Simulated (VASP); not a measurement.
# Be2C: single point with r2SCAN

Be2C:

```
C Be
1.0
     0.00000    2.16049    2.16049
     2.16049    0.00000    2.16049
     2.16049    2.16049    0.00000
C Be
1 2
Direct
  0.00000 0.00000 0.00000
  0.25000 0.25000 0.25000
  0.75000 0.75000 0.75000
```

```json
{"Program": "VASP 6.6.1", "Task": "single point", "Functional": "r2SCAN", "Potentials or basis": "VASP PAW PBE potentials, release 64 (C, Be)", "Cutoff": "660 eV", "k mesh": "6 × 6 × 6", "Occupations": "gaussian, width 0.01 eV", "Spin": "no spin polarisation"}
```

```json
{"Pressure": "0.8 GPa", "Band gap on the k mesh": "1.52 eV (least direct gap 4.63 eV)"}
```

Levels at points of the mesh, in eV from the valence-band top:
```
           k point  band 1  band 2  band 3  band 4  band 5  band 6  band 7  band 8
(0.00, 0.00, 0.00)  -15.98    0.00    0.00    0.00    4.63    4.63    4.63    7.46
(0.50, 0.00, 0.00)  -13.01   -9.11   -1.91   -1.91    5.54    5.54    7.62   10.83
(0.50, 0.50, 0.00)  -12.19   -7.15   -4.93   -4.93    1.52    6.21   14.46   14.46
```

It took 28 s on 1 thread of AMD EPYC 7R43 64-Core Processor (Zen 3), on a shared host, peak memory 0.12 GiB.

Caveat: the PAW data sets were made with another functional, which shifts forces and pressure a little. A k mesh can miss the band edges.
